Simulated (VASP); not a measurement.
Ba3InBP2: single point with PBE

Ba3InBP2:

```xyz
7
Lattice="-3.1762 3.1762 5.0306 3.1762 -3.1762 5.0306 3.1762 3.1762 -5.0306" Properties=species:S:1:pos:R:3 pbc="T T T"
Ba    0.0000    0.0000    0.0000
Ba    0.0000    3.1762    0.8932
Ba    0.0000    3.1762    4.1374
In    3.1762    0.0000    2.5153
B     0.0000    0.0000    5.0306
P     0.0000    0.0000    3.2115
P     0.0000    0.0000    6.8498
```

The cell was generated, and may not be a known phase.

```
Program             : VASP 6.6.1
Task                : single point
Functional          : PBE
Potentials or basis : VASP PAW PBE potentials, release 64 (Ba_sv, In_d, B, P)
Cutoff              : 500 eV
k mesh              : 3 × 3 × 3
Occupations         : gaussian, width 0.2 eV
Spin                : no spin polarisation
```

```
Pressure               : 0.7 GPa
Largest force          : 0.077 eV/Å
Band gap on the k mesh : zero (bands 28 and 29 overlap by 0.63 eV)
```

Forces in eV/Å, atoms in the order of the input:
```
Ba   0.000  0.000  0.000
Ba   0.000  0.000 -0.077
Ba   0.000  0.000  0.077
In   0.000  0.000  0.000
B    0.000  0.000  0.000
P    0.000  0.000  0.044
P    0.000  0.000 -0.044
```

Stress tensor (GPa, compression positive):
```
0.64 0.00 0.00
0.00 0.64 0.00
0.00 0.00 0.78
```

Levels at points of the mesh, in eV from the Fermi level:
```
           k point  band 26  band 27  band 28  band 29  band 30  band 31
(0.00, 0.00, 0.00)    -2.51    -0.91     0.15     0.51     0.90     0.94
```

Wall time 2.3 min on 1 thread of Intel(R) Xeon(R) Processor (Emerald Rapids), on a shared host, peak memory 0.37 GiB.

Caveat: the k points lie up to 0.39 Å⁻¹ apart, too coarse for converged energies and pressures of a metal; spin-orbit coupling is left out, which moves the levels of the heavy elements.
